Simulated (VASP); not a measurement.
# PbO2 (P4_2/mnm) in VASP: single point with PBE+D3(BJ)

Aim: the single point of PbO2 with PBE+D3(BJ).

Program: VASP 6.6.1. These are calculated values, not measurements. Logs are shortened: lines on timing, memory, paths and dates and some standing lists are left out, and cuts for length are marked.

## 1. The cell of the first run

It takes space group P4_2/mnm (No. 136, tetragonal). The conventional cell has a = 4.995 Å, b = 4.995 Å, c = 3.409 Å, α = 90.00°, β = 90.00°, γ = 90.00°. Within 2.9 Å of Pb (site symmetry mmm) lie 6 O at 2.17 to 2.18 Å. O (site symmetry m2m) has 3 Pb at 2.17 to 2.18 Å and 1 O at 2.72 Å within 2.9 Å.

## 2. Single point, PBE+D3(BJ)

The input, INCAR:

```
SYSTEM = PbO2
ALGO = Normal
EDIFF = 1E-6
ENCUT = 600
GGA = PE
GGA_COMPAT = .FALSE.
ISIF = 2
ISMEAR = 0
IVDW = 12
LASPH = .TRUE.
LCHARG = .FALSE.
LREAL = .FALSE.
LWAVE = .FALSE.
NBANDS = 35
NELM = 120
PREC = Accurate
SIGMA = 0.1
```

The input, KPOINTS:

```
k-points
0
G
  4 4 6
  0 0 0
```

The input, POSCAR:

```
PbO2
1.0
    4.9949598300      0.0000000000      0.0000000000
    0.0000000000      4.9949598300      0.0000000000
    0.0000000000      0.0000000000      3.4090008700
Pb O
2 4
Direct
    0.0000000000      0.0000000000      0.0000000000
    0.5000000000      0.5000000000      0.5000000000
    0.3074289600      0.3074289600      0.0000000000
    0.1925710400      0.8074289600      0.5000000000
    0.8074289600      0.1925710400      0.5000000000
    0.6925710400      0.6925710400      0.0000000000
```

Potentials or basis: VASP PAW PBE potentials, release 64 (Pb_d, O).

Launch:

```
> cat potpaw_PBE.64/Pb_d/POTCAR potpaw_PBE.64/O/POTCAR > POTCAR
> mpirun -np 1 vasp_std > vasp.out
```

OUTCAR:

```text
SYSTEM = PbO2
   EDIFF = 1E-6
   ENCUT = 600
   GGA = PE
   ISIF = 2
   ISMEAR = 0
   IVDW = 12
   LASPH = .TRUE.
   LREAL = .FALSE.
   NELM = 120
   PREC = Accurate
 IVDW          = 12

 ion  position               nearest neighbor table
   1  0.000  0.000  0.000-   3 2.17   6 2.17   5 2.18   4 2.18   4 2.18   5 2.18   2 3.92   2 3.92
                             2 3.92   2 3.92   2 3.92   2 3.92   2 3.92   2 3.92
   2  0.500  0.500  0.500-   4 2.17   5 2.17   3 2.18   6 2.18   3 2.18   6 2.18   1 3.92   1 3.92
                             1 3.92   1 3.92   1 3.92   1 3.92   1 3.92   1 3.92
   3  0.307  0.307  0.000-   1 2.17   2 2.18   2 2.18
   4  0.193  0.807  0.500-   2 2.17   1 2.18   1 2.18
   5  0.807  0.193  0.500-   2 2.17   1 2.18   1 2.18
   6  0.693  0.693  0.000-   1 2.17   2 2.18   2 2.18

  LATTYP: Found a simple tetragonal cell.
 ALAT       =     4.9949598300
 C/A-ratio  =     0.6824881453

  Lattice vectors:

 A1 = (   4.9949598300,   0.0000000000,   0.0000000000)
 A2 = (   0.0000000000,   4.9949598300,   0.0000000000)
 A3 = (   0.0000000000,   0.0000000000,   3.4090008700)

Analysis of symmetry for initial positions (statically):
=====================================================================
 Subroutine PRICEL returns:
 Original cell was already a primitive cell.

 Routine SETGRP: Setting up the symmetry group for a
 simple tetragonal supercell.

 Subroutine GETGRP returns: Found 16 space group operations
 (whereof  8 operations were pure point group operations)
 out of a pool of 16 trial point group operations.

The static configuration has the point symmetry D_2h.
 The point group associated with its full space group is D_4h.

Analysis of symmetry for dynamics (positions and initial velocities):
=====================================================================
 Subroutine PRICEL returns:
 Original cell was already a primitive cell.

 Routine SETGRP: Setting up the symmetry group for a
 simple tetragonal supercell.

 Subroutine GETGRP returns: Found 16 space group operations
 (whereof  8 operations were pure point group operations)
 out of a pool of 16 trial point group operations.

The dynamic configuration has the point symmetry D_2h.
 The point group associated with its full space group is D_4h.

 Subroutine INISYM returns: Found 16 space group operations
 (whereof  8 operations are pure point group operations),
 and found     1 'primitive' translations

----------------------------------------------------------------------------------------

                                     Primitive cell

  volume of cell :      85.0533

  direct lattice vectors                    reciprocal lattice vectors
     4.994959830  0.000000000  0.000000000     0.200201810  0.000000000  0.000000000
     0.000000000  4.994959830  0.000000000     0.000000000  0.200201810  0.000000000
     0.000000000  0.000000000  3.409000870     0.000000000  0.000000000  0.293341081

  length of vectors
     4.994959830  4.994959830  3.409000870     0.200201810  0.200201810  0.293341081

  position of ions in fractional coordinates (direct lattice)
     0.000000000  0.000000000  0.000000000
     0.500000000  0.500000000  0.500000000
     0.307428960  0.307428960  0.000000000
     0.192571040  0.807428960  0.500000000
     0.807428960  0.192571040  0.500000000
     0.692571040  0.692571040  0.000000000

  ion indices of the primitive-cell ions
   primitive index   ion index
                 1           1
                 2           2
                 3           3
                 4           4
                 5           5
                 6           6

----------------------------------------------------------------------------------------

 KPOINTS: k-points

Automatic generation of k-mesh.
 Grid dimensions read from file:
 generate k-points for:    4    4    6

 Generating k-lattice:

  Cartesian coordinates                     Fractional coordinates (reciprocal lattice)
     0.050050453  0.000000000  0.000000000     0.250000000  0.000000000  0.000000000
     0.000000000  0.050050453  0.000000000     0.000000000  0.250000000  0.000000000
     0.000000000  0.000000000  0.048890180     0.000000000  0.000000000  0.166666667

  Length of vectors
     0.050050453  0.050050453  0.048890180

  Shift w.r.t. Gamma in fractional coordinates (k-lattice)
     0.000000000  0.000000000  0.000000000

 Subroutine IBZKPT returns following result:
 ===========================================

 Found     24 irreducible k-points:

 Following reciprocal coordinates:
            Coordinates               Weight
  0.000000  0.000000  0.000000      1.000000
  0.250000  0.000000  0.000000      4.000000
  0.500000  0.000000  0.000000      2.000000
  0.250000  0.250000  0.000000      4.000000
  0.500000  0.250000  0.000000      4.000000
  0.500000  0.500000  0.000000      1.000000
[... 16 lines left out ...]
  0.500000  0.250000  0.500000      4.000000
  0.500000  0.500000  0.500000      1.000000
   k-points           NKPTS =     24   k-points in BZ     NKDIM =     24   number of bands    NBANDS=     35
   number of dos      NEDOS =    301   number of ions     NIONS =      6
   total plane-waves  NPLWV =  44800
   dimension x,y,z NGX =    40 NGY =   40 NGZ =   28
   dimension x,y,z NGXF=    80 NGYF=   80 NGZF=   56
   ions per type =               2   4
   NGX,Y,Z   is equivalent  to a cutoff of  13.31, 13.31, 13.65 a.u.
   NGXF,Y,Z  is equivalent  to a cutoff of  26.63, 26.63, 27.31 a.u.
 SYSTEM =  PbO2
   PREC   = accura    normal or accurate (medium, high low for compatibility)
   ISTART =      0    job   : 0-new  1-cont  2-samecut
   ICHARG =      2    charge: 1-file 2-atom 10-const
   ISPIN  =      1    spin polarized calculation?
   LNONCOLLINEAR =      F non collinear calculations
   LSORBIT =      F    spin-orbit coupling
   LASPH  =      T    aspherical Exc in radial PAW
   ENCUT  =  600.0 eV  44.10 Ry    6.64 a.u.   9.98  9.98  6.81*2*pi/ulx,y,z
   NELM   =    120;   NELMIN=  2; NELMDL= -5     # of ELM steps
   EDIFF  = 0.1E-05   stopping-criterion for ELM
   LREAL  =      F    real-space projection
   EDIFFG = 0.1E-04   stopping-criterion for IOM
   NSW    =      0    number of steps for IOM
   IBRION =     -1    ionic relax: 0-MD 1-quasi-New 2-CG
   NFREE  =      0    steps in history (QN), initial steepest desc. (CG)
   ISIF   =      2    stress and relaxation
   ISYM   =      2    0-nonsym 1-usesym 2-fastsym
   POTIM  = 0.5000    time-step for ionic-motion
   TEBEG  =    0.0;   TEEND  =   0.0 temperature during run
   PSTRESS=    0.0 pullay stress
   NELECT =      52.0000    total number of electrons
   NUPDOWN=      -1.0000    fix difference up-down
   EMIN   =  10.00;   EMAX   =-10.00  energy-range for DOS
   EFERMI =   0.00;   METHOD = LEGACY
   ISMEAR =     0;   SIGMA  =   0.10  broadening in eV -4-tet -1-fermi 0-gaus
   EFERMI_NEDOS =   21; number of points for ismear=-14 and -15
   IALGO  =     38    algorithm
   IMIX   =      4    mixing-type and parameters
     AMIX     =   0.40;   BMIX     =  1.00
     AMIX_MAG =   1.60;   BMIX_MAG =  1.00
  volume/ion in A,a.u.               =      14.18        95.66
  Fermi-wavevector in a.u.,A,eV,Ry     =   1.389458  2.625696 26.267338  1.930595
  Thomas-Fermi vector in A             =   2.513487
   LORBIT       =      0    0 simple, 1 ext, 2 COOP (PROOUT), +10 PAW based schemes
   GGA     = PE    functional components
   LHFCALC =     F    Hartree Fock is set to
   AEXX    =    0.0000 exact exchange contribution
   IVDW    =    12    specifies the selected vdW correction
   LEPSILON=     F    determine dielectric tensor
   LRPA    =     F    only Hartree local field effects (RPA)
 non-spin polarized calculation
 Gauss-broadening in eV      SIGMA  =   0.10
  energy-cutoff  :      600.00
  volume of cell :       85.05
 maximum number of plane-waves:      2864
 NGX is ok and might be reduce to    40

 number of electron      52.0000009 magnetization

 Free energy of the ion-electron system (eV)
  ---------------------------------------------------
  ext. energy  EPLUGINS =         0.00000000
  ---------------------------------------------------
  free energy    TOTEN  =       -31.81037105 eV

  energy without entropy =      -31.80932816  energy(sigma->0) =      -31.80984961

 E-fermi :   4.2127     XC(G=0): -10.6053

 val. band max:        4.1009698598   @ k =   0.0000   0.0000   0.1667
 cond. band min:       4.2749038793   @ k =   0.0000   0.0000   0.0000
 fundamental gap:      0.1739340194
 Fermi energy:         4.2126871458

 k-point     1 :       0.0000    0.0000    0.0000
  band No.  band energies     occupation
      1     -14.0510      2.00000
      2     -13.9537      2.00000
      3     -12.3094      2.00000
      4     -12.3094      2.00000
      5     -11.3426      2.00000
      6     -11.1512      2.00000
[... 27 lines left out ...]
     34      15.2155      0.00000
     35      16.0483      0.00000

 k-point     2 :       0.2500    0.0000    0.0000
  band No.  band energies     occupation
      1     -13.8984      2.00000
      2     -13.8532      2.00000
      3     -12.7464      2.00000
      4     -12.6154      2.00000
      5     -11.1074      2.00000
      6     -11.1070      2.00000
[... 27 lines left out ...]
     34      15.9380      0.00000
     35      16.0874      0.00000

 k-point     3 :       0.5000    0.0000    0.0000
  band No.  band energies     occupation
      1     -13.6739      2.00000
      2     -13.6739      2.00000
      3     -13.0460      2.00000
      4     -13.0460      2.00000
      5     -11.0993      2.00000
      6     -11.0993      2.00000
[... 27 lines left out ...]
     34      15.8949      0.00000
     35      16.3775      0.00000
[... 723 lines left out ...]
 k-point    23 :       0.5000    0.2500    0.5000
  band No.  band energies     occupation
      1     -13.7394      2.00000
      2     -13.7394      2.00000
      3     -12.9040      2.00000
      4     -12.9040      2.00000
      5     -10.9617      2.00000
      6     -10.9617      2.00000
[... 27 lines left out ...]
     34      14.6904      0.00000
     35      16.8271      0.00000

 k-point    24 :       0.5000    0.5000    0.5000
  band No.  band energies     occupation
      1     -13.5625      2.00000
      2     -13.5625      2.00000
      3     -13.2128      2.00000
      4     -13.2128      2.00000
      5     -10.9355      2.00000
      6     -10.9355      2.00000
[... 27 lines left out ...]
     34      14.0436      0.00000
     35      17.4457      0.00000

------------------------ aborting loop because EDIFF is reached ----------------------------------------

 Edisp (eV)   -1.27241

 E8    (eV) :    -0.5410

  FORCE on cell =-STRESS in cart. coord.  units (eV):
  Direction    XX          YY          ZZ          XY          YZ          ZX
  --------------------------------------------------------------------------------------
  -------------------------------------------------------------------------------------
  Total       1.50690     1.50690     2.26118     0.00000     0.00000     0.00000
  in kB      28.38594    28.38594    42.59454     0.00000     0.00000     0.00000
  external pressure =       33.12 kB  Pullay stress =        0.00 kB

 VOLUME and BASIS-vectors are now :
 -----------------------------------------------------------------------------
  energy-cutoff  :      600.00
  volume of cell :       85.05
      direct lattice vectors                 reciprocal lattice vectors
     4.994959830  0.000000000  0.000000000     0.200201810  0.000000000  0.000000000
     0.000000000  4.994959830  0.000000000     0.000000000  0.200201810  0.000000000
     0.000000000  0.000000000  3.409000870     0.000000000  0.000000000  0.293341081

 POSITION                                       TOTAL-FORCE (eV/Angst)
 -----------------------------------------------------------------------------------
      0.00000      0.00000      0.00000         0.000000      0.000000      0.000000
      2.49748      2.49748      1.70450         0.000000      0.000000      0.000000
      1.53560      1.53560      0.00000        -0.040386     -0.040386     -0.000000
      0.96188      4.03308      1.70450         0.040386     -0.040386      0.000000
      4.03308      0.96188      1.70450        -0.040386      0.040386      0.000000
      3.45936      3.45936      0.00000         0.040386      0.040386      0.000000
 -----------------------------------------------------------------------------------
    total drift:                               -0.000000      0.000000      0.000000

  FREE ENERGIE OF THE ION-ELECTRON SYSTEM (eV)
  ---------------------------------------------------
  free  energy   TOTEN  =       -33.0827766170 eV

  energy  without entropy=      -33.0817337306  energy(sigma->0) =      -33.08225517
```

Wall time 57 s (1 thread of Intel Xeon 8481C, shared host); peak memory 0.25 GiB.

What came out:

- Free energy: -33.0828 eV
- Pressure: 3.3 GPa
- Largest force: 0.057 eV/Å
- Band gap on the k mesh: 0.17 eV (least direct gap 0.67 eV)
- Dispersion energy per atom: -0.212 eV

Forces in eV/Å, atoms in the order of the input:
```
Pb   0.000  0.000  0.000
Pb   0.000  0.000  0.000
O   -0.040 -0.040  0.000
O    0.040 -0.040  0.000
O   -0.040  0.040  0.000
O    0.040  0.040  0.000
```

Caveat: the cell stands under pressure; spin-orbit coupling is left out, which moves the levels of the heavy elements. A k mesh can miss the band edges.
